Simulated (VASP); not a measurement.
# Zr3WSe2 (an interface model) in VASP: relaxation of the atoms with PBEsol+D4

Aim: the relaxation of the atoms of Zr3WSe2 (an interface model) with PBEsol+D4.

Everything below comes from runs of VASP 6.6.1. Logs are shortened: lines on timing, memory, paths and dates and some standing lists are left out, and cuts for length are marked.

## 1. The cell of the first run

The cell holds layers of an interface, 6 atoms: a = 3.250 Å, b = 3.250 Å, c = 25.351 Å, α = 90.00°, β = 90.00°, γ = 120.00°.

## 2. Relaxation of the atoms, PBEsol+D4

INCAR reads:

```
SYSTEM = Zr3WSe2
PREC = Accurate ; ENCUT = 450
EDIFF = 1E-7 ; ISMEAR = 1
SIGMA = 0.1 ; LREAL = .FALSE.
LASPH = .TRUE. ; NELM = 120
ALGO = Normal ; ISIF = 2
LWAVE = .FALSE. ; LCHARG = .FALSE.
LDIPOL = .TRUE. ; IDIPOL = 3
DIPOL = 0.5 0.5 0.494 ; GGA = PS
IVDW = 13 ; IBRION = 2
NSW = 80 ; EDIFFG = -0.02
GGA_COMPAT = .FALSE. ; NELMIN = 4
NELMDL = -8
```

KPOINTS reads:

```
Automatic mesh
0
G
  12 12 1
  0 0 0
```

POSCAR reads:

```
Zr3WSe2
1.0
    3.2499139867      0.0000000000      0.0000000000
   -1.6249569934      2.8145080726      0.0000000000
    0.0000000000      0.0000000000     25.3512758847
Zr Se W
3 2 1
Selective dynamics
Direct
    0.3333333333      0.6666666667      0.2761202249  F F F
    0.6666666667      0.3333333333      0.3699038800  T T T
    0.3333333333      0.6666666667      0.4682993271  T T T
    0.6666666667      0.3333333333      0.5485255759  T T T
    0.6666666667      0.3333333333      0.6840162741  T T T
    0.3333333333      0.6666666667      0.6179613518  T T T
```

Potentials or basis: VASP PAW PBE potentials, release 64 (Zr_sv, Se, W_sv).

Run with:

```sh
$ cat potpaw_PBE.64/Zr_sv/POTCAR potpaw_PBE.64/Se/POTCAR potpaw_PBE.64/W_sv/POTCAR > POTCAR
$ mpirun -np 1 vasp_std > vasp.out
```

OUTCAR:

```text
SYSTEM = Zr3WSe2
   PREC = Accurate
   ENCUT = 450
   EDIFF = 1E-7
   ISMEAR = 1
   LREAL = .FALSE.
   LASPH = .TRUE.
   NELM = 120
   ISIF = 2
   GGA = PS
   IVDW = 13
   IBRION = 2
   NSW = 80
   EDIFFG = -0.02
   NELMIN = 4
   NELMDL = -8

 ion  position               nearest neighbor table
   1  0.333  0.667  0.276-   2 3.03   2 3.03   2 3.03
   2  0.667  0.333  0.370-   1 3.03   1 3.03   1 3.03   3 3.12   3 3.12   3 3.12
   3  0.333  0.667  0.468-   4 2.77   4 2.77   4 2.77   2 3.12   2 3.12   2 3.12
   4  0.667  0.333  0.549-   6 2.57   6 2.57   6 2.57   3 2.77   3 2.77   3 2.77
   5  0.667  0.333  0.684-   6 2.51   6 2.51   6 2.51
   6  0.333  0.667  0.618-   5 2.51   5 2.51   5 2.51   4 2.57   4 2.57   4 2.57

  LATTYP: Found a hexagonal cell.
 ALAT       =     3.2499139867
 C/A-ratio  =     7.8005990277

  Lattice vectors:

 A1 = (   3.2499139867,   0.0000000000,   0.0000000000)
 A2 = (  -1.6249569934,   2.8145080726,   0.0000000000)
 A3 = (   0.0000000000,   0.0000000000,  25.3512758847)

Analysis of symmetry for initial positions (statically):
=====================================================================
 Subroutine PRICEL returns:
 Original cell was already a primitive cell.

 Routine SETGRP: Setting up the symmetry group for a
 hexagonal supercell.

 Subroutine GETGRP returns: Found  6 space group operations
 (whereof  6 operations were pure point group operations)
 out of a pool of 24 trial point group operations.

The static configuration has the point symmetry C_3v.

Analysis of symmetry for dynamics (positions and initial velocities):
=====================================================================
 Subroutine PRICEL returns:
 Original cell was already a primitive cell.

 Routine SETGRP: Setting up the symmetry group for a
 hexagonal supercell.

 Subroutine GETGRP returns: Found  6 space group operations
 (whereof  6 operations were pure point group operations)
 out of a pool of 24 trial point group operations.

The dynamic configuration has the point symmetry C_3v.

Analysis of constrained symmetry for selective dynamics:
=====================================================================
 Subroutine PRICEL returns:
 Original cell was already a primitive cell.

[... 108 lines left out ...]
   NELM   =    120;   NELMIN=  4; NELMDL= -8     # of ELM steps
   EDIFF  = 0.1E-06   stopping-criterion for ELM
   LREAL  =      F    real-space projection
   EDIFFG = -.2E-01   stopping-criterion for IOM
   NSW    =     80    number of steps for IOM
   IBRION =      2    ionic relax: 0-MD 1-quasi-New 2-CG
   NFREE  =      1    steps in history (QN), initial steepest desc. (CG)
   ISIF   =      2    stress and relaxation
   ISYM   =      2    0-nonsym 1-usesym 2-fastsym
   POTIM  = 0.5000    time-step for ionic-motion
   TEBEG  =    0.0;   TEEND  =   0.0 temperature during run
   PSTRESS=    0.0 pullay stress
   NELECT =      62.0000    total number of electrons
   NUPDOWN=      -1.0000    fix difference up-down
   EMIN   =  10.00;   EMAX   =-10.00  energy-range for DOS
   EFERMI =   0.00;   METHOD = LEGACY
   ISMEAR =     1;   SIGMA  =   0.10  broadening in eV -4-tet -1-fermi 0-gaus
   EFERMI_NEDOS =   21; number of points for ismear=-14 and -15
   IALGO  =     38    algorithm
   IMIX   =      4    mixing-type and parameters
     AMIX     =   0.40;   BMIX     =  1.00
     AMIX_MAG =   1.60;   BMIX_MAG =  1.00
  volume/ion in A,a.u.               =      38.65       260.81
  Fermi-wavevector in a.u.,A,eV,Ry     =   1.054664  1.993025 15.133971  1.112316
  Thomas-Fermi vector in A             =   2.189832
   LORBIT       =      0    0 simple, 1 ext, 2 COOP (PROOUT), +10 PAW based schemes
   GGA     = PS    functional components
   LHFCALC =     F    Hartree Fock is set to
   AEXX    =    0.0000 exact exchange contribution
   IVDW    =    13    specifies the selected vdW correction
   LEPSILON=     F    determine dielectric tensor
   LRPA    =     F    only Hartree local field effects (RPA)
 conjugate gradient relaxation of ions
 non-spin polarized calculation
 Methfessel and Paxton  Order N= 1 SIGMA  =   0.10
  energy-cutoff  :      450.00
  volume of cell :      231.89
 maximum number of plane-waves:      5069
 NGX is ok and might be reduce to    24
   NGX = 11   NGY = 11   NGZ = 87

 dipolmoment           0.000000      0.000000      1.062190 electrons x Angstroem

--------------------------------------- Ionic step        1  -------------------------------------------

 number of electron      62.0000005 magnetization

 Free energy of the ion-electron system (eV)
  ---------------------------------------------------
  ext. energy  EPLUGINS =         0.00000000
  ---------------------------------------------------
  free energy    TOTEN  =       -49.37984520 eV

  energy without entropy =      -49.37473179  energy(sigma->0) =      -49.37814073

------------------------ aborting loop because EDIFF is reached ----------------------------------------

  DFT-D4 for vdW energy calculation

  Edisp (eV):   -1.06840
[... 167 lines left out ...]
--------------------------------------- Ionic step        5  -------------------------------------------

 number of electron      62.0000005 magnetization

 dipolmoment           0.000000      0.000000     -0.024410 electrons x Angstroem

 Free energy of the ion-electron system (eV)
  ---------------------------------------------------
  ext. energy  EPLUGINS =         0.00000000
  ---------------------------------------------------
  free energy    TOTEN  =       -49.38251816 eV

  energy without entropy =      -49.37837520  energy(sigma->0) =      -49.38113717

 E-fermi :   2.7709     XC(G=0):  -6.5873

 val. band max:        2.7642374020   @ k =   0.0000   0.0000   0.0000
 cond. band min:       2.7776182020   @ k =   0.3333   0.2500   0.0000
 fundamental gap:      0.0133808000
 Fermi energy:         2.7708959579

 k-point     1 :       0.0000    0.0000    0.0000
  band No.  band energies     occupation
      1     -72.3639      2.00000
      2     -46.0637      2.00000
      3     -45.9886      2.00000
      4     -45.5387      2.00000
      5     -36.6898      2.00000
      6     -36.4563      2.00000
[... 749 lines left out ...]
     36       3.8387     -0.00000
     37       4.6562     -0.00000

------------------------ aborting loop because EDIFF is reached ----------------------------------------

 vacuum level on the upper side and lower side of the slab       (xc-potential included)        -0.388         0.040

  DFT-D4 for vdW energy calculation

  Edisp (eV):   -1.06769

  FORCE on cell =-STRESS in cart. coord.  units (eV):
  Direction    XX          YY          ZZ          XY          YZ          ZX
  --------------------------------------------------------------------------------------
  -------------------------------------------------------------------------------------
  Total      -1.43900    -1.43900    -0.11230     0.00000     0.00000    -0.00000
  in kB      -9.94255    -9.94255    -0.77593     0.00000     0.00000    -0.00000
  external pressure =       -6.89 kB  Pullay stress =        0.00 kB
[... 21 lines left out ...]
  FREE ENERGIE OF THE ION-ELECTRON SYSTEM (eV)
  ---------------------------------------------------
  free  energy   TOTEN  =       -50.4502070953 eV

  energy  without entropy=      -50.4460641299  energy(sigma->0) =      -50.44882611

 reached required accuracy - stopping structural energy minimisation

 vacuum level on the upper side and lower side of the slab         6.544         6.982
```

OSZICAR:

```text
N       E                     dE             d eps       ncg     rms          rms(c)
DAV:   1     0.598056012141E+03    0.59806E+03   -0.31270E+04  1654   0.137E+03
DAV:   2     0.270911916939E+00   -0.59779E+03   -0.58720E+03  1679   0.414E+02
DAV:   3    -0.482216901816E+02   -0.48493E+02   -0.47209E+02  2231   0.923E+01
[... 70 lines left out ...]
DAV:   3    -0.493825522351E+02   -0.29500E-04   -0.17688E-04  2018   0.484E-02    0.241E-02
DAV:   4    -0.493825200816E+02    0.32154E-04   -0.12203E-04  1980   0.367E-02    0.649E-03
DAV:   5    -0.493825185716E+02    0.15099E-05   -0.11540E-05  1956   0.130E-02    0.401E-03
DAV:   6    -0.493825182175E+02    0.35411E-06   -0.33696E-06  1629   0.667E-03    0.162E-03
DAV:   7    -0.493825181609E+02    0.56606E-07   -0.37423E-07  1426   0.280E-03
   5 F= -.50450207E+02 E0= -.50448826E+02  d E =-.366155E-03
```

Run time: 6.2 min. Hardware: 1 thread of Intel Xeon 6975P-C (Granite Rapids), shared host; peak memory 0.39 GiB.

Results:

* Free energy: -50.4502 eV
* Energy gained by relaxing: 0.3 meV/atom
* Ionic steps: 5
* Band gap on the k mesh: zero (bands 31 and 32 overlap by 0.79 eV)
* Dispersion energy per atom: -0.178 eV

Step by step:
```tsv
step	energy change (eV)	largest force on free atoms (eV/Å)	pressure (GPa)
1	0.0000	0.1524	-0.63
2	-0.0014	0.0905	-0.69
3	-0.0016	0.0912	-0.72
4	-0.0020	0.0276	-0.68
5	-0.0020	0.0193	-0.69
```

Final structure:
```yaml
crystal:
  lattice:
    - [3.24991, 0.00000, 0.00000]
    - [-1.62496, 2.81451, 0.00000]
    - [0.00000, 0.00000, 25.35128]
  atoms:
    - { symbol: Zr, position: [0.33333, 0.66667, 0.27612] }
    - { symbol: Zr, position: [0.66667, 0.33333, 0.36926] }
    - { symbol: Zr, position: [0.33333, 0.66667, 0.46861] }
    - { symbol: Se, position: [0.66667, 0.33333, 0.54829] }
    - { symbol: Se, position: [0.66667, 0.33333, 0.68420] }
    - { symbol: W, position: [0.33333, 0.66667, 0.61797] }
```

Caveat: the PAW data sets were made with another functional, which shifts forces and pressure a little; spin-orbit coupling is left out, which moves the levels of the heavy elements.
